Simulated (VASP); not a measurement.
# InSb (P1) in VASP: single point with PBE

Aim: the single point of InSb with PBE.

Everything below comes from runs of VASP 6.6.1. Logs are shortened: lines on timing, memory, paths and dates and some standing lists are left out, and cuts for length are marked.

### Step 1. The cell of the first run

The typed cell holds 16 atoms: a = 8.453 Å, b = 8.453 Å, c = 7.371 Å, α = 90.00°, β = 90.00°, γ = 120.00°.

### Step 2. Single point, PBE

INCAR reads:

```
SYSTEM = InSb
PREC = Accurate
ENCUT = 520
EDIFF = 1E-7
ISMEAR = -1
SIGMA = 0.086
LREAL = Auto
LASPH = .TRUE.
NELM = 100
ALGO = Normal
ISIF = 2
LWAVE = .FALSE.
LCHARG = .FALSE.
GGA = PE
NBANDS = 86
```

KPOINTS reads:

```
Automatic mesh
0
G
  3 3 3
  0 0 0
```

POSCAR reads:

```
InSb
1.0
    8.4532474161      0.0000000000      0.0000000000
   -4.2266237080      7.3207270068      0.0000000000
    0.0000000000      0.0000000000      7.3709482320
In Sb
8 8
Direct
    0.0031047880      0.0013536907      0.0020644562
   -0.0076727103     -0.0122034328      0.5053454295
   -0.0029377753      0.4935933271     -0.0074619979
    0.0029917601      0.4993068307      0.5084636172
    0.5055008059     -0.0030756508      0.0020842637
    0.5011746342      0.0014969825      0.5004134996
    0.4917685157      0.4921985203     -0.0050009848
    0.4999917529      0.5091643216      0.4980298171
    0.1590833036      0.3299128622      0.2469298308
    0.3332024690      0.1739693338      0.7574258866
    0.1609648037      0.8289754548      0.2514452607
    0.3384742041      0.6728950547      0.7475180705
    0.6594269200      0.3349668684      0.2446917199
    0.8430548503      0.1655011857      0.7449690090
    0.6715837560      0.8416407270      0.2448718867
    0.8399415269      0.6692683658      0.7584348477
```

Potentials or basis: VASP PAW PBE potentials, release 64 (In_d, Sb).

Started as:

```bash
cat potpaw_PBE.64/In_d/POTCAR potpaw_PBE.64/Sb/POTCAR > POTCAR
mpirun -np 1 vasp_std > vasp.out
```

OUTCAR:

```text
SYSTEM = InSb
   PREC = Accurate
   ENCUT = 520
   EDIFF = 1E-7
   ISMEAR = -1
   LREAL = Auto
   LASPH = .TRUE.
   NELM = 100
   ISIF = 2
   GGA = PE

 ion  position               nearest neighbor table
   1  0.003  0.001  0.002-   9 3.01  10 3.02  15 3.02  16 3.02  14 3.04  11 3.04   2 3.66   2 3.71

   2  0.992  0.988  0.505-  14 2.98  16 2.99  15 3.04  11 3.04  10 3.11   9 3.15   1 3.66   1 3.71

   3  0.997  0.494  0.993-  16 2.99  14 3.02   9 3.03  12 3.08  13 3.09  11 3.11   4 3.57   4 3.80

   4  0.003  0.499  0.508-  14 3.00  12 3.02  16 3.06   9 3.07  11 3.07  13 3.18   3 3.57   3 3.80

   5  0.506  0.997  0.002-  15 2.96  12 3.02  13 3.06  14 3.11  11 3.12  10 3.13   6 3.67   6 3.70

   6  0.501  0.001  0.500-  12 3.02  15 3.07  14 3.08  13 3.09  11 3.09  10 3.13   5 3.67   5 3.70

   7  0.492  0.492  0.995-  10 2.91  13 3.01  12 3.05   9 3.06  16 3.09  15 3.15   8 3.67   8 3.71

   8  0.500  0.509  0.498-  12 3.01  15 3.07  13 3.08   9 3.11  10 3.11  16 3.14   7 3.67   7 3.71

   9  0.159  0.330  0.247-   1 3.01   3 3.03   7 3.06   4 3.07   8 3.11   2 3.15
  10  0.333  0.174  0.757-   7 2.91   1 3.02   8 3.11   2 3.11   5 3.13   6 3.13
  11  0.161  0.829  0.251-   1 3.04   2 3.04   4 3.07   6 3.09   3 3.11   5 3.12
  12  0.338  0.673  0.748-   8 3.01   6 3.02   4 3.02   5 3.02   7 3.05   3 3.08
  13  0.659  0.335  0.245-   7 3.01   5 3.06   8 3.08   6 3.09   3 3.09   4 3.18
  14  0.843  0.166  0.745-   2 2.98   4 3.00   3 3.02   1 3.04   6 3.08   5 3.11
  15  0.672  0.842  0.245-   5 2.96   1 3.02   2 3.04   6 3.07   8 3.07   7 3.15
  16  0.840  0.669  0.758-   3 2.99   2 2.99   1 3.02   4 3.06   7 3.09   8 3.14

  LATTYP: Found a hexagonal cell.
 ALAT       =     8.4532474161
 C/A-ratio  =     0.8719664608

  Lattice vectors:

 A1 = (   8.4532474161,   0.0000000000,   0.0000000000)
 A2 = (  -4.2266237080,   7.3207270068,   0.0000000000)
 A3 = (   0.0000000000,   0.0000000000,   7.3709482320)

Analysis of symmetry for initial positions (statically):
=====================================================================
 Subroutine PRICEL returns:
 Original cell was already a primitive cell.

 Routine SETGRP: Setting up the symmetry group for a
 hexagonal supercell.

 Subroutine GETGRP returns: Found  1 space group operations
 (whereof  1 operations were pure point group operations)
 out of a pool of 24 trial point group operations.

The static configuration has the point symmetry C_1 .

Analysis of symmetry for dynamics (positions and initial velocities):
=====================================================================
 Subroutine PRICEL returns:
 Original cell was already a primitive cell.

 Routine SETGRP: Setting up the symmetry group for a
 hexagonal supercell.

 Subroutine GETGRP returns: Found  1 space group operations
 (whereof  1 operations were pure point group operations)
 out of a pool of 24 trial point group operations.

The dynamic configuration has the point symmetry C_1 .

 Subroutine INISYM returns: Found  1 space group operations
 (whereof  1 operations are pure point group operations),
 and found     1 'primitive' translations

----------------------------------------------------------------------------------------

                                     Primitive cell

  volume of cell :     456.1431

  direct lattice vectors                    reciprocal lattice vectors
     8.453247416  0.000000000  0.000000000     0.118297732  0.068299228  0.000000000
    -4.226623708  7.320727007  0.000000000     0.000000000  0.136598455  0.000000000
     0.000000000  0.000000000  7.370948232     0.000000000  0.000000000  0.135667755

  length of vectors
     8.453247416  8.453247416  7.370948232     0.136598455  0.136598455  0.135667755

  position of ions in fractional coordinates (direct lattice)
     0.003104788  0.001353691  0.002064456
     0.992327290  0.987796567  0.505345429
     0.997062225  0.493593327  0.992538002
     0.002991760  0.499306831  0.508463617
     0.505500806  0.996924349  0.002084264
     0.501174634  0.001496983  0.500413500
[... 8 lines left out ...]
     0.671583756  0.841640727  0.244871887
     0.839941527  0.669268366  0.758434848

  ion indices of the primitive-cell ions
   primitive index   ion index
                 1           1
                 2           2
                 3           3
                 4           4
                 5           5
                 6           6
[... 8 lines left out ...]
                15          15
                16          16

----------------------------------------------------------------------------------------

 KPOINTS: Automatic mesh

Automatic generation of k-mesh.
 Grid dimensions read from file:
 generate k-points for:    3    3    3

 Generating k-lattice:

  Cartesian coordinates                     Fractional coordinates (reciprocal lattice)
     0.039432577  0.022766409  0.000000000     0.333333333 -0.000000000  0.000000000
     0.000000000  0.045532818  0.000000000     0.000000000  0.333333333  0.000000000
     0.000000000  0.000000000  0.045222585     0.000000000  0.000000000  0.333333333

  Length of vectors
     0.045532818  0.045532818  0.045222585

  Shift w.r.t. Gamma in fractional coordinates (k-lattice)
     0.000000000  0.000000000  0.000000000

 Subroutine IBZKPT returns following result:
 ===========================================

 Found     14 irreducible k-points:

 Following reciprocal coordinates:
            Coordinates               Weight
  0.000000  0.000000  0.000000      1.000000
  0.333333 -0.000000  0.000000      2.000000
  0.000000  0.333333  0.000000      2.000000
 -0.333333  0.333333  0.000000      2.000000
  0.333333  0.333333  0.000000      2.000000
  0.000000  0.000000  0.333333      2.000000
  0.333333 -0.000000  0.333333      2.000000
  0.000000  0.333333  0.333333      2.000000
 -0.333333  0.333333  0.333333      2.000000
 -0.333333  0.000000  0.333333      2.000000
  0.000000 -0.333333  0.333333      2.000000
  0.333333 -0.333333  0.333333      2.000000
  0.333333  0.333333  0.333333      2.000000
 -0.333333 -0.333333  0.333333      2.000000
   k-points           NKPTS =     14   k-points in BZ     NKDIM =     14   number of bands    NBANDS=     86
   number of dos      NEDOS =    301   number of ions     NIONS =     16
   total plane-waves  NPLWV = 229376
   dimension x,y,z NGX =    64 NGY =   64 NGZ =   56
   dimension x,y,z NGXF=   128 NGYF=  128 NGZF=  112
   ions per type =               8   8
   NGX,Y,Z   is equivalent  to a cutoff of  12.59, 12.59, 12.63 a.u.
   NGXF,Y,Z  is equivalent  to a cutoff of  25.17, 25.17, 25.26 a.u.
 SYSTEM =  InSb
   PREC   = accura    normal or accurate (medium, high low for compatibility)
   ISTART =      0    job   : 0-new  1-cont  2-samecut
   ICHARG =      2    charge: 1-file 2-atom 10-const
   ISPIN  =      1    spin polarized calculation?
   LNONCOLLINEAR =      F non collinear calculations
   LSORBIT =      F    spin-orbit coupling
   LASPH  =      T    aspherical Exc in radial PAW
   ENCUT  =  520.0 eV  38.22 Ry    6.18 a.u.  15.72 15.72 13.71*2*pi/ulx,y,z
   NELM   =    100;   NELMIN=  2; NELMDL= -5     # of ELM steps
   EDIFF  = 0.1E-06   stopping-criterion for ELM
   LREAL  =      T    real-space projection
   EDIFFG = 0.1E-05   stopping-criterion for IOM
   NSW    =      0    number of steps for IOM
   IBRION =     -1    ionic relax: 0-MD 1-quasi-New 2-CG
   NFREE  =      0    steps in history (QN), initial steepest desc. (CG)
   ISIF   =      2    stress and relaxation
   ISYM   =      2    0-nonsym 1-usesym 2-fastsym
   POTIM  = 0.5000    time-step for ionic-motion
   TEBEG  =    0.0;   TEEND  =   0.0 temperature during run
   PSTRESS=    0.0 pullay stress
   NELECT =     144.0000    total number of electrons
   NUPDOWN=      -1.0000    fix difference up-down
   EMIN   =  10.00;   EMAX   =-10.00  energy-range for DOS
   EFERMI =   0.00;   METHOD = LEGACY
   ISMEAR =    -1;   SIGMA  =   0.09  broadening in eV -4-tet -1-fermi 0-gaus
   EFERMI_NEDOS =   21; number of points for ismear=-14 and -15
   IALGO  =     38    algorithm
   IMIX   =      4    mixing-type and parameters
     AMIX     =   0.40;   BMIX     =  1.00
     AMIX_MAG =   1.60;   BMIX_MAG =  1.00
  volume/ion in A,a.u.               =      28.51       192.39
  Fermi-wavevector in a.u.,A,eV,Ry     =   1.114710  2.106497 16.906309  1.242579
  Thomas-Fermi vector in A             =   2.251308
   LORBIT       =      0    0 simple, 1 ext, 2 COOP (PROOUT), +10 PAW based schemes
   GGA     = PE    functional components
   LHFCALC =     F    Hartree Fock is set to
   AEXX    =    0.0000 exact exchange contribution
   IVDW    =     0    specifies the selected vdW correction
   LEPSILON=     F    determine dielectric tensor
   LRPA    =     F    only Hartree local field effects (RPA)
 non-spin polarized calculation
  energy-cutoff  :      520.00
  volume of cell :      456.14
 maximum number of plane-waves:     12315
   NGX = 31   NGY = 31   NGZ = 27

 number of electron     143.9999999 magnetization

 Free energy of the ion-electron system (eV)
  ---------------------------------------------------
  ext. energy  EPLUGINS =         0.00000000
  ---------------------------------------------------
  free energy    TOTEN  =       -53.07466878 eV

  energy without entropy =      -52.94552377  energy(sigma->0) =      -53.01009627

 E-fermi :   6.7203     XC(G=0):  -9.7794

 val. band max:        6.6819074554   @ k =   0.3333   0.3333   0.0000
 cond. band min:       6.7256151224   @ k =   0.0000   0.0000   0.0000
 fundamental gap:      0.0437076670
 Fermi energy:         6.7203327686

 k-point     1 :       0.0000    0.0000    0.0000
  band No.  band energies     occupation
      1      -7.7733      2.00000
      2      -7.7678      2.00000
      3      -7.7569      2.00000
      4      -7.6733      2.00000
      5      -7.6635      2.00000
      6      -7.6592      2.00000
[... 1207 lines left out ...]
     83      10.2480      0.00000
     84      10.3170      0.00000
 [bands above 84 left out]

------------------------ aborting loop because EDIFF is reached ----------------------------------------

  FORCE on cell =-STRESS in cart. coord.  units (eV):
  Direction    XX          YY          ZZ          XY          YZ          ZX
  --------------------------------------------------------------------------------------
  -------------------------------------------------------------------------------------
  Total        3.6423983      4.3259168      6.0159107     -0.7102093      0.1084364      0.1082532
  in kB       12.7937205     15.1945413     21.1305506     -2.4945705      0.3808767      0.3802332
  external PRESSURE =      16.3729375 kB  Pullay stress =       0.0000000 kB

 VOLUME and BASIS-vectors are now :
 -----------------------------------------------------------------------------
  energy-cutoff  :      520.00
  volume of cell :      456.14
      direct lattice vectors                 reciprocal lattice vectors
     8.453247416  0.000000000  0.000000000     0.118297732  0.068299228  0.000000000
    -4.226623708  7.320727007  0.000000000     0.000000000  0.136598455  0.000000000
     0.000000000  0.000000000  7.370948232     0.000000000  0.000000000  0.135667755

 POSITION                                       TOTAL-FORCE (eV/Angst)
 -----------------------------------------------------------------------------------
      0.02052      0.00991      0.01522         0.044503     -0.065765      0.022029
      4.21334      7.23139      3.72488         0.203552      0.175761     -0.164319
      6.34218      3.61346      7.31595         0.057894      0.073421      0.271583
     -2.08509      3.65529      3.74786        -0.154847     -0.002878     -0.285502
      0.05950      7.29821      0.01536        -0.253250      0.185869     -0.134229
      4.23023      0.01096      3.68852        -0.103041      0.135820     -0.043351
[... 8 lines left out ...]
      2.11976      6.16142      1.80494         0.043855     -0.286316      0.053095
      4.27149      4.89953      5.59038        -0.227320     -0.183811     -0.084261
 -----------------------------------------------------------------------------------
    total drift:                               -0.055202     -0.021473     -0.034207

  FREE ENERGIE OF THE ION-ELECTRON SYSTEM (eV)
  ---------------------------------------------------
  free  energy   TOTEN  =       -53.0746687756 eV

  energy  without entropy=      -52.9455237740  energy(sigma->0) =      -53.01009627
```

Wall time 7.5 min (1 thread of Intel Xeon 6975P-C (Granite Rapids), shared host); peak memory 0.69 GiB.

Results:

| Item | Value |
| --- | --- |
| Free energy | -53.0747 eV |
| Pressure | 1.6 GPa |
| Largest force | 0.496 eV/Å |
| Band gap on the k mesh | zero (band 72 reaches 7.39 eV, above the bottom of band 73 at 6.24 eV) |

Forces in eV/Å, atoms in the order of the input:
```
In   0.045 -0.066  0.022
In   0.204  0.176 -0.164
In   0.058  0.073  0.272
In  -0.155 -0.003 -0.286
In  -0.253  0.186 -0.134
In  -0.103  0.136 -0.043
In  -0.017  0.374  0.211
In   0.104 -0.100 -0.050
Sb   0.068  0.089  0.147
Sb   0.181 -0.318 -0.335
Sb   0.162 -0.004  0.018
Sb  -0.007 -0.021  0.119
Sb   0.203  0.011  0.201
Sb  -0.306 -0.063  0.055
Sb   0.044 -0.286  0.053
Sb  -0.227 -0.184 -0.084
```

Stress tensor (GPa, compression positive):
```
 1.28 -0.25  0.04
-0.25  1.52  0.04
 0.04  0.04  2.11
```

Caveat: spin-orbit coupling is left out, which moves the levels of the heavy elements.
